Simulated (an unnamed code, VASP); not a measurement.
**Mg in VASP and in the unnamed code**

File INCAR:

```
SYSTEM = Mg
ALGO = Normal
EDIFF = 1E-6
ENCUT = 520
GGA = PE
ISIF = 2
ISMEAR = -1
LASPH = .True.
LCHARG = .False.
LREAL = .False.
LWAVE = .False.
NBANDS = 7
NELM = 60
PREC = Accurate
SIGMA = 0.05
```

Contents of KPOINTS:

```
k-points
0
Gamma
  16 16 16
  0 0 0
```

The input POSCAR:

```
Mg
1.0
   -1.4765000000      1.4765000000      1.4912650000
    1.4765000000     -1.4765000000      1.4912650000
    1.4765000000      1.4765000000     -1.4912650000
Mg
1
Direct
    0.0000000000      0.0000000000      0.0000000000
```

Input for the unnamed code:

```yaml
crystal:
  lattice:
    - [-1.4765, 1.4765, 1.491265]
    - [1.4765, -1.4765, 1.491265]
    - [1.4765, 1.4765, -1.491265]
  atoms:
    - { symbol: Mg, position: [0.0, 0.0, 0.0] }
kpoints:
  mp_grid: { grid: [16, 16, 16] }
  band_path:
    path:
      - [0.0, 0.0, 0.0]
      - [0.0, 0.0, 0.5]
      - [0.25, 0.25, 0.25]
      - [0.0, 0.5, 0.0]
      - [0.0, 0.0, 0.0]
      - [0.5, 0.5, -0.5]
      - [0.4950740124, 0.5049259876, -0.4950740124]
      - [-0.4950740124, 0.4950740124, 0.4950740124]
      - [0.0, 0.0, 0.0]
    npoints: 5
scf:
  occupations: { method: fermi_dirac, width: 0.05 }
hamiltonian:
  xc: pbe
  pseudopotentials: { kind: all_electron, lapw: { basis_error: 0.00025 } }
output:
  forces: true
  stress: true
  eigenvalues: true
```

Change from the starting cell: zz strain of +1 %.

Alike in both runs: task single point; functional PBE; k mesh 16 × 16 × 16; occupations fermi-dirac, width 0.05 eV; no spin polarisation.

|  | VASP | unnamed code |
| --- | --- | --- |
| version | VASP 6.6.1 | unnamed code |
| potentials or method | VASP PAW PBE potentials, release 64 (Mg), cutoff 520 eV | all-electron LAPW, scalar-relativistic |

```tsv
	VASP	unnamed code	unnamed code less VASP
pressure (GPa)	61.1	60.3	-0.85
traceless stress, the component that is largest in VASP (GPa)	-0.51	-0.50	+0.010
```

Both programs put the cell under a high pressure, so it lies far from rest at this level. The unnamed code ran all-electron here, and VASP with PAW potentials.

Noted on VASP's run: the cell as given lies far from equilibrium.

Cost of the runs:

|  | VASP | unnamed code |
| --- | --- | --- |
| wall time | not given | 9.5 s |
| run on | 1 core | 1 thread |
| processor | Intel Xeon Platinum 8375C (Ice Lake) | Arm Neoverse V2 |
| launch command | `mpirun -np 1 vasp_std > vasp.out` | `dft run input.yaml --threads 1 --pin off --max-ram 3072MiB --backend cpu --events-out ev --progress --plain --runs-dir out` |

Each time is that of a single run on a shared host, so it is rough. A time includes anything else that the run computed. The unnamed code was a development build. These times show the scale of the cost.
